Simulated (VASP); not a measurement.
Input of a VASP 6.6.1 run:

Contents of POSCAR:

```
SnS2
1.0
    3.6607548065      0.0000000000      0.0000000000
   -1.8303774033      3.1703066595      0.0000000000
    0.0000000000      0.0000000000      5.7233096226
Sn S
1 2
Direct
    0.0000000000      0.0000000000      0.0000000000
    0.3333333333      0.6666666667      0.2546074586
    0.6666666667      0.3333333333      0.7453925414
```

INCAR.step1

```
  PREC = Accurate
  ENCUT = 500
  EDIFF = 1E-8
  ISMEAR = 0
  SIGMA = 0.01
  LREAL = False
  LASPH = True
  NELM = 60
  ALGO = Normal
  LWAVE = True
  LCHARG = False
  GGA = PE
```

The input INCAR.step2:

```
  PREC = Accurate
  ENCUT = 500
  EDIFF = 1E-8
  ISMEAR = 0
  SIGMA = 0.01
  LREAL = False
  LASPH = True
  NELM = 1
  ALGO = Exact
  LWAVE = True
  LCHARG = False
  GGA = PE
  NBANDS = 290
  LOPTICS = True
  ISTART = 1
```

Contents of INCAR.step3:

```
  PREC = Accurate
  ENCUT = 500
  EDIFF = 1E-8
  ISMEAR = 0
  SIGMA = 0.01
  LREAL = False
  LASPH = True
  ALGO = EVGW0
  LWAVE = False
  LCHARG = False
  GGA = PE
  NELMGW = 1
  NBANDS = 290
  ENCUTGW = 150.0
  NOMEGA = 96
  PRECFOCK = Fast
  ISTART = 1
  NBANDSGW = 21
  OMEGAMAX = 20
```

KPOINTS

```
Automatic mesh
0
Gamma
  6 6 2
```

Potentials or basis: VASP PAW PBE potentials, release 64 (Sn_d_GW, S_GW).

The run is started by

```sh
$ cat potpaw_PBE.64/Sn_d_GW/POTCAR potpaw_PBE.64/S_GW/POTCAR > POTCAR
$ cp INCAR.step1 INCAR
$ mpirun -np 1 vasp_std > vasp.out
$ cp INCAR.step2 INCAR
$ mpirun -np 1 vasp_std > vasp.out
$ cp INCAR.step3 INCAR
$ mpirun -np 1 vasp_std > vasp.out
```

Question: What does it give for the quasiparticle gap?

Answer: 2.18 eV.

Question: What does it give for the least direct quasiparticle gap?

Answer: 2.50 eV.

Question: Predict the least direct gap of the starting levels on the mesh.

Answer: 1.68 eV.

Question: Estimate the band gap of the starting levels on the mesh.

Answer: 1.38 eV.

Caveat: the k points lie up to 0.55 Å⁻¹ apart; bands, screening cutoff and mesh are small and nothing is extrapolated, so the quasiparticle values aren't converged; spin-orbit coupling is left out, which moves the levels of the heavy elements.

Run time: the VASP run behind this (3 atoms in its input) needed 69 min (wall time) on one MPI rank of Intel Xeon 8259CL. The host was shared with other jobs.
